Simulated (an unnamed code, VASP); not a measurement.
## TaN: VASP beside the unnamed code

```
Ta N
1.0
     3.12199    0.00000    0.00000
    -1.56099    2.70372    0.00000
     0.00000    0.00000    6.05163
Ta N
2 2
Cartesian
  0.0000 1.8025 0.1822
  1.5610 0.9012 3.2080
  0.0000 1.8025 2.1477
  1.5610 0.9012 5.1735
```

Alike in both runs: functional PBEsol; k mesh 15 × 15 × 8; occupations gaussian, width 0.1 eV; no spin polarisation.

The unnamed code relaxed the structure, and its values are those at the end. VASP's run is a single point on that final structure, the one shown.

|  | VASP | unnamed code |
| --- | --- | --- |
| version | VASP 6.6.1 | unnamed code |
| potentials or method | VASP PAW PBE potentials, release 64 (Ta_pv, N) | scalar-relativistic, plane waves, PAW |
| plane-wave cutoff (eV) | 520 | 520 |
| valence electrons in the cell | 32 | 36 |

|  | VASP | unnamed code | unnamed code less VASP |
| --- | --- | --- | --- |
| gap on the k mesh at the Fermi level (eV) | none | none | - |
| pressure (GPa) | 0.8 | 0.0 | -0.79 |
| rms of the force components (eV/Å) | 0.013 | 0.000 | -0.0124 |

VASP's potentials were made for PBE, not for PBEsol, and the unnamed code warns of the same on its side. A gap of «none» marks a metal or a gap that the smearing closes. VASP's potentials hold 32 valence electrons a cell and the unnamed code's 36, so a difference there can come from the potentials and not from the codes.

Neither program's run includes spin-orbit coupling.

Run times:

|  | VASP | unnamed code |
| --- | --- | --- |
| wall time | not given | 111 s |
| run on | 1 core | 2 threads |
| processor | Intel Xeon Platinum 8488C (Sapphire Rapids) | Arm Neoverse N1 |
| launch command | `mpirun -np 1 vasp_std > vasp.out` | `dft run input.yaml --threads 2 --pin off --max-ram 4096MiB --backend cpu --events-out ev --progress --plain --runs-dir out` |

Each run was timed once on a host shared with other jobs, which can slow it. The unnamed code's time covers its whole relaxation, of 6 steps. The unnamed code was a development build. These times show the scale of the cost.
